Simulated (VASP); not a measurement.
## Fe: single point with PBE

Crystal: Fe.

```
CELL_PARAMETERS angstrom
2.86600 0.00000 0.00000
0.00000 2.86600 0.00000
0.00000 0.00000 2.86600
ATOMIC_POSITIONS crystal
Fe 0.00698 0.00000 0.00000
Fe 0.52000 0.50000 0.50000
```

```yaml
Program: VASP 6.6.1
Task: single point
Functional: PBE
Potentials_or_basis: VASP PAW PBE potentials, release 64 (Fe)
Cutoff: 600 eV
k_mesh: 2 × 2 × 2
Occupations: fermi-dirac, width 0.272114 eV
Spin: non-collinear spin, typed start
Starting_moments: "[[0.0, 0.0, 2.0], [0.684, 0.0, 1.879]] μB"
```

```yaml
Pressure: 8.8 GPa
Largest_force: 0.084 eV/Å
Band_gap_on_the_k_mesh: zero (bands 16 and 17 overlap by 0.43 eV)
Net_moment: 4.65 μB per cell
Valence_electrons_inside_the_program's_atomic_spheres: Fe 7.22
```

Forces in eV/Å, atoms in the order of the input:
```
Fe   0.084  0.000  0.000
Fe  -0.084  0.000  0.000
```

Stress tensor (GPa, compression positive):
```
8.60 0.00 0.00
0.00 8.93 0.00
0.00 0.00 8.92
```

Levels at points of the mesh, in eV from the Fermi level:
```csv
k point,band 12,band 13,band 14,band 15,band 16,band 17,band 18,band 19,band 20,band 21
"(0.00, 0.00, 0.00)",-0.62,-0.61,-0.61,-0.07,-0.07,-0.06,1.39,1.40,1.95,1.95
"(0.50, 0.00, 0.00)",-1.16,-1.03,-0.75,-0.24,-0.24,-0.23,-0.23,-0.23,-0.03,0.52
"(0.00, 0.50, 0.00)",-1.25,-0.92,-0.92,-0.25,-0.25,-0.21,-0.21,-0.13,-0.13,0.65
"(0.00, 0.00, 0.50)",-1.25,-0.92,-0.92,-0.25,-0.25,-0.21,-0.21,-0.13,-0.13,0.65
"(0.50, 0.50, 0.00)",-1.10,-0.11,-0.11,0.20,0.20,0.48,0.48,1.25,1.25,1.64
"(0.00, 0.50, 0.50)",-1.10,-0.12,-0.12,0.19,0.19,0.49,0.49,1.23,1.23,1.64
"(0.50, 0.00, 0.50)",-1.10,-0.11,-0.11,0.20,0.20,0.48,0.48,1.25,1.25,1.64
"(0.50, 0.50, 0.50)",-1.94,-1.06,-1.06,-1.06,-1.06,1.68,1.68,1.68,1.68,7.77
```

Moments on the atoms (μB; x, y, z):
```
Fe  0.37 0.00 2.21
Fe  0.41 0.00 2.20
```

It took 2.1 min on 1 thread of Intel(R) Xeon(R) Processor (Emerald Rapids), on a shared host, peak memory 0.2 GiB.

Caveat: the k points lie up to 1.10 Å⁻¹ apart, too coarse for converged energies, forces and pressures; so wide a smearing shifts energies and pressures.
